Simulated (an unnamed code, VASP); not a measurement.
One calculation of Sn, two programs

File INCAR:

```
PREC     = Accurate       # precision mode
ENCUT    = 520            # plane-wave cutoff, eV
EDIFF    = 1E-6           # SCF threshold, eV
ISMEAR   = 0              # smearing method
SIGMA    = 0.15           # smearing width, eV
LREAL    = F              # projectors in reciprocal space
LASPH    = T              # aspherical terms in the spheres
NELM     = 60             # most SCF steps
ALGO     = Fast           # electronic algorithm
ISIF     = 2              # what is computed and relaxed
LWAVE    = F              # write WAVECAR
LCHARG   = T              # write CHGCAR
GGA      = PS             # functional
LELF     = T              # ELF
LVHAR    = T            
NBANDS   = 21             # bands
```

The input KPOINTS:

```
regular mesh
0
Gamma
  24 24 24
```

Contents of POSCAR:

```
Sn
1.0
   -2.7383207670      2.7383207670      1.7920928088
    2.7383207670     -2.7383207670      1.7920928088
    2.7383207670      2.7383207670     -1.7920928088
Sn
2
Direct
    0.7500000000      0.2500000000      0.5000000000
    0.0000000000      0.0000000000      0.0000000000
```

Input for the unnamed code:

```yaml
crystal:
  lattice:
    - [-2.738320767, 2.738320767, 1.7920928088]
    - [2.738320767, -2.738320767, 1.7920928088]
    - [2.738320767, 2.738320767, -1.7920928088]
  atoms:
    - { symbol: Sn, position: [0.75, 0.25, 0.5] }
    - { symbol: Sn, position: [0.0, 0.0, 0.0] }
basis:
  ecutwfc: 420
kpoints:
  mp_grid: { grid: [24, 24, 24] }
hamiltonian:
  xc: pbesol
scf:
  occupations: { method: gaussian, width: 0.15 }
output:
  forces: true
  stress: true
  eigenvalues: true
```

Alike in both runs: task single point; functional PBEsol; k mesh 24 × 24 × 24; occupations gaussian, width 0.15 eV; no spin polarisation.

|  | VASP | unnamed code |
| --- | --- | --- |
| version | VASP 6.6.1 | unnamed code |
| potentials or method | VASP PAW PBE potentials, release 64 (Sn_d) | scalar-relativistic, plane waves, PAW |
| plane-wave cutoff (eV) | 520 | 420 |
| valence electrons in the cell | 28 | 28 |

|  | VASP | unnamed code | unnamed code less VASP |
| --- | --- | --- | --- |
| gap on the k mesh at the Fermi level (eV) | none | none | - |
| pressure (GPa) | 2.5 | 2.6 | +0.05 |
| traceless stress, the component that is largest in VASP (GPa) | -5.40 | -5.41 | -0.003 |

VASP's potentials were made for PBE, not for PBEsol. A gap of «none» marks a metal or a gap that the smearing closes.

Cost of the runs:

- unnamed code: 91 s of wall time on 1 thread of an Intel Xeon at 2.7 GHz, started by `dft run input.yaml --threads 1 --pin off --max-ram 2560MiB --backend cpu --events-out ev --progress --plain --runs-dir out`.

Each run was timed once on a shared host, so it is rough. A time includes anything else that the run computed. The unnamed code was a development build.
